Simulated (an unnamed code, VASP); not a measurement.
## Two plane-wave programs on InAs

File INCAR:

```
PREC = Accurate
ENCUT = 500
EDIFF = 1E-6
ISMEAR = 0
SIGMA = 0.15
LREAL = F
LASPH = T
NELM = 120
ALGO = Normal
ISIF = 2
LWAVE = F
LCHARG = F
GGA = PE
NBANDS = 26
GGA_COMPAT = F
```

Contents of KPOINTS:

```
regular mesh
0
Gamma
  10 10 8
```

POSCAR

```
InAs
1.0
    0.0000000000     -3.0934008791     -3.0934008791
    0.0000000000      3.0934008791     -3.0934008791
    6.1868017581      0.0000000000      0.0000000000
In As
2 2
Direct
    0.4965101255      0.4965101255      0.5000000000
    0.0034898745      0.0034898745      0.0000000000
    0.0067886449      0.4932113551      0.2500000000
    0.4932113551      0.0067886449      0.7500000000
```

Input for the unnamed code:

```yaml
crystal:
  lattice:
    - [0.0, -3.0934008791, -3.0934008791]
    - [0.0, 3.0934008791, -3.0934008791]
    - [6.1868017581, 0.0, 0.0]
  atoms:
    - { symbol: In, position: [0.4965101255, 0.4965101255, 0.5] }
    - { symbol: In, position: [0.0034898745, 0.0034898745, 0.0] }
    - { symbol: As, position: [0.0067886449, 0.4932113551, 0.25] }
    - { symbol: As, position: [0.4932113551, 0.0067886449, 0.75] }
basis:
  ecutwfc: 420
kpoints:
  mp_grid: { grid: [10, 10, 8] }
hamiltonian:
  xc: pbe
  pseudopotentials: { kind: paw, paw: { folder: soft_1 } }
scf:
  occupations: { method: gaussian, width: 0.15 }
output:
  forces: true
  stress: true
  eigenvalues: true
```

Change from the starting cell: mode 9 frozen in at -0.042 Å and mode 12 at +0.000 Å (largest displacements).

Alike in both runs: task single point; functional PBE; k mesh 10 × 10 × 8; occupations gaussian, width 0.15 eV; no spin polarisation.

|  | VASP | unnamed code |
| --- | --- | --- |
| version | VASP 6.6.1 | unnamed code |
| potentials or method | VASP PAW PBE potentials, release 64 (In_d, As) | scalar-relativistic, plane waves, PAW |
| plane-wave cutoff (eV) | 500 | 420 |
| valence electrons in the cell | 36 | 56 |

```csv
,VASP,unnamed code,unnamed code less VASP
gap on the k mesh at the Fermi level (eV),none,none,-
pressure (GPa),0.1,0.1,-0.04
rms of the force components (eV/Å),0.237,0.237,-0.0006
```

Atom by atom the forces differ by 0.001 eV/Å (rms over components). A gap of «none» marks a metal or a gap that the smearing closes. VASP's potentials hold 36 valence electrons a cell and the unnamed code's 56, so a difference there can come from the potentials and not from the codes.

How long it took:

|  | unnamed code | VASP |
| --- | --- | --- |
| wall time | 50 s | not given |
| run on | 2 threads | 1 core |
| processor | Arm Neoverse N1 | virtual AMD Turin |
| launch command | `dft run input.yaml --threads 2 --pin off --max-ram 4096MiB --backend cpu --events-out ev --progress --plain --runs-dir out` | `mpirun -np 1 vasp_std > vasp.out` |

Each time is that of a single run on a host shared with other jobs, which can slow it. A run may also have computed things that aren't shown. The unnamed code was a development build.
